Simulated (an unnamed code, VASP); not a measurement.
TePt: VASP beside the unnamed code

Contents of INCAR:

```
SYSTEM = TePt
ALGO = Normal ; EDIFF = 1E-6
ENCUT = 520 ; GGA = PS
ISIF = 2 ; ISMEAR = -1
LASPH = .TRUE. ; LCHARG = .FALSE.
LREAL = .FALSE. ; LWAVE = .FALSE.
NBANDS = 24 ; NELM = 60
PREC = Accurate ; SIGMA = 0.05
```

The input KPOINTS:

```
k-points
0
G
  7 7 5
  0 0 0
```

Contents of POSCAR:

```
TePt
1.0
    4.2052662916      0.0000000000      0.0000000000
   -2.1026331458      3.6418674381      0.0000000000
    0.0000000000      0.0000000000      5.5852512009
Pt Te
2 2
Direct
    0.0000000000      0.0000000000      0.0000000000
    0.0000000000      0.0000000000      0.5000000000
    0.3333333333      0.6666666667      0.2500000000
    0.6666666667      0.3333333333      0.7500000000
```

The input input.yaml:

```yaml
crystal:
  lattice:
    - [4.2052662916, 0.0, 0.0]
    - [-2.1026331458, 3.6418674381, 0.0]
    - [0.0, 0.0, 5.5852512009]
  atoms:
    - { symbol: Pt, position: [0.0, 0.0, 0.0] }
    - { symbol: Pt, position: [0.0, 0.0, 0.5] }
    - { symbol: Te, position: [0.3333333333, 0.6666666667, 0.25] }
    - { symbol: Te, position: [0.6666666667, 0.3333333333, 0.75] }
kpoints:
  mp_grid: { grid: [7, 7, 5] }
scf:
  occupations: { method: fermi_dirac, width: 0.05 }
hamiltonian:
  xc: pbesol
  pseudopotentials: { kind: all_electron, lapw: { basis_error: 0.001 } }
output:
  forces: true
  stress: true
  eigenvalues: true
```

Change from the starting cell: volume scaled by 0.96.

Alike in both runs: task single point; functional PBEsol; k mesh 7 × 7 × 5; occupations fermi-dirac, width 0.05 eV; no spin polarisation.

|  | VASP | unnamed code |
| --- | --- | --- |
| version | VASP 6.6.1 | unnamed code |
| potentials or method | VASP PAW PBE potentials, release 64 (Pt, Te), cutoff 520 eV | all-electron LAPW, scalar-relativistic |

|  | VASP | unnamed code | unnamed code less VASP |
| --- | --- | --- | --- |
| gap on the k mesh at the Fermi level (eV) | none | none | - |
| pressure (GPa) | 0.0 | 0.1 | +0.14 |
| traceless stress, the component that is largest in VASP (GPa) | -1.08 | -1.07 | +0.004 |

VASP's potentials were made for PBE, not for PBEsol. A gap of «none» marks a metal or a gap that the smearing closes. The unnamed code ran all-electron here, and VASP with PAW potentials.

Spin-orbit coupling is off throughout.

How long it took:

|  | VASP | unnamed code |
| --- | --- | --- |
| wall time | not given | 22 s |
| run on | 1 core | 2 threads |
| processor | AMD EPYC 7R13 | Arm Neoverse V1 |
| launch command | `mpirun -np 1 vasp_std > vasp.out` | `dft run input.yaml --threads 2 --pin off --max-ram 8192MiB --backend cpu --events-out ev --progress --plain --runs-dir out` |

Each time is that of a single run on a shared host, so it is rough. A run may also have computed things that aren't shown. The unnamed code was a development build. These times show the scale of the cost.
